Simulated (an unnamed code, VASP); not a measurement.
Two plane-wave programs on MnPt2

Contents of INCAR:

```
  PREC = Accurate
  ENCUT = 520
  EDIFF = 1E-6
  ISMEAR = 0
  SIGMA = 0.018000000000000002
  LREAL = False
  LASPH = True
  NELM = 150
  ALGO = Normal
  ISIF = 2
  LWAVE = False
  LCHARG = True
  ISPIN = 2
  MAGMOM = 0 0 4
  LORBIT = 11
  LMAXMIX = 4
  GGA = PE
  LELF = True
  LVHAR = True
  NBANDS = 28
```

File KPOINTS:

```
regular mesh
0
Gamma
  11 11 4
```

Contents of POSCAR:

```
MnPt2
1.0
    2.8584044518      0.0000000000      0.0000000000
   -1.4292022259      2.4754508696      0.0000000000
    0.0000000000      0.0000000000      6.5325040000
Pt Mn
2 1
Direct
    0.6666666667      0.3333333333      0.3162060000
    0.3333333333      0.6666666667      0.6837940000
    0.0000000000      0.0000000000      0.0000000000
```

Contents of input.yaml:

```yaml
crystal:
  lattice:
    - [2.8584044518, 0.0, 0.0]
    - [-1.4292022259, 2.4754508696, 0.0]
    - [0.0, 0.0, 6.532504]
  atoms:
    - { symbol: Pt, position: [0.6666666667, 0.3333333333, 0.316206] }
    - { symbol: Pt, position: [0.3333333333, 0.6666666667, 0.683794] }
    - { symbol: Mn, position: [0.0, 0.0, 0.0], spin: 4.0 }
hamiltonian:
  xc: pbe
  pseudopotentials: { kind: paw }
magnetization:
  spin_polarized: true
kpoints:
  mp_grid: { grid: [11, 11, 4] }
scf:
  occupations: { method: gaussian, width: 0.018 }
output:
  forces: true
  stress: true
  eigenvalues: true
```

Alike in both runs: task single point; functional PBE; k mesh 11 × 11 × 4; occupations gaussian, width 0.018 eV; collinear spin.

|  | VASP | unnamed code |
| --- | --- | --- |
| version | VASP 6.6.1 | unnamed code |
| potentials or method | VASP PAW PBE potentials, release 64 (Pt, Mn_pv) | unnamed-code PAW |
| plane-wave cutoff (eV) | 520 | 420 |
| valence electrons in the cell | 33 | 51 |

The unnamed code gave:

| Property | Result |
| --- | --- |
| gap on the k mesh at the Fermi level (eV) | none |
| pressure (GPa) | -0.2 |
| traceless stress, the component that is largest in VASP (GPa) | 1.85 |
| rms of the force components (eV/Å) | 0.014 |
| net moment per atom (μB) | 1.54 |
| size of the moment on the site where the two differ most (μB) | 3.77 |

Q: Which values does VASP return?

A: gap on the k mesh at the Fermi level (eV): none; pressure (GPa): -0.4; traceless stress, the component that is largest in VASP (GPa): 1.91; rms of the force components (eV/Å): 0.018; net moment per atom (μB): 1.54; size of the moment on the site where the two differ most (μB): 3.79.

Site moments also hang on the region over which each program counts them. Atom by atom the forces differ by 0.004 eV/Å (rms over components). A gap of «none» marks a metal or a gap that the smearing closes. VASP's potentials hold 33 valence electrons a cell and the unnamed code's 51, so a difference there can come from the potentials and not from the codes.

Neither program's run includes spin-orbit coupling.

Cost of the runs:

- unnamed code: 17 s of wall time on 2 threads of an Arm Neoverse N1, started by `dft run input.yaml --threads 2 --pin off --max-ram 5632MiB --backend cpu --events-out ev --progress --plain --runs-dir out`.

Each time is that of a single run on a host shared with other jobs, which can slow it. A run may also have computed things that aren't shown. The unnamed code was a development build.
